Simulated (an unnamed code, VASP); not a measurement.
**Sr2AlPd2 in VASP and in the unnamed code**

```
Sr Al Pd
1.0
    -1.88821    1.88821    9.02393
     1.88821   -1.88821    9.02393
     1.88821    1.88821   -9.02393
Sr Al Pd
2 1 2
Direct
  0.61729 0.61729 0.00000
  0.38271 0.38271 0.00000
  0.00000 0.00000 0.00000
  0.25000 0.75000 0.50000
  0.75000 0.25000 0.50000
```

Alike in both runs: functional PBEsol; k mesh 6 × 6 × 6; occupations gaussian, width 0.1 eV; no spin polarisation.

The unnamed code relaxed the structure, and its values are those at the end. VASP's run is a single point on that final structure, the one shown.

|  | VASP | unnamed code |
| --- | --- | --- |
| version | VASP 6.6.1 | unnamed code |
| potentials or method | VASP PAW PBE potentials, release 64 (Sr_sv, Al, Pd) | scalar-relativistic, plane waves, PAW |
| plane-wave cutoff (eV) | 520 | 420 |
| valence electrons in the cell | 43 | 59 |

```tsv
	VASP	unnamed code	unnamed code less VASP
gap on the k mesh at the Fermi level (eV)	none	none	-
pressure (GPa)	0.3	0.1	-0.12
rms of the force components (eV/Å)	0.009	0.002	-0.0070
```

VASP's potentials were made for PBE, not for PBEsol. A gap of «none» marks a metal or a gap that the smearing closes. VASP's potentials hold 43 valence electrons a cell and the unnamed code's 59, so a difference there can come from the potentials and not from the codes.

The k mesh is coarse, so the values compare programs but aren't converged.

How long it took:

|  | VASP | unnamed code |
| --- | --- | --- |
| wall time | not given | 165 s |
| run on | 1 core | 1 thread |
| processor | Intel Xeon Platinum 8259CL (Skylake/Cascade Lake) | Arm Neoverse V1 |
| launch command | `mpirun -np 1 vasp_std > vasp.out` | `dft run input.yaml --threads 1 --pin off --max-ram 2560MiB --backend cpu --events-out ev --progress --plain --runs-dir out` |

Each time is that of a single run on a host shared with other jobs, which can slow it. The unnamed code's time covers its whole relaxation, of 20 steps. The unnamed code was a development build. These times show the scale of the cost.
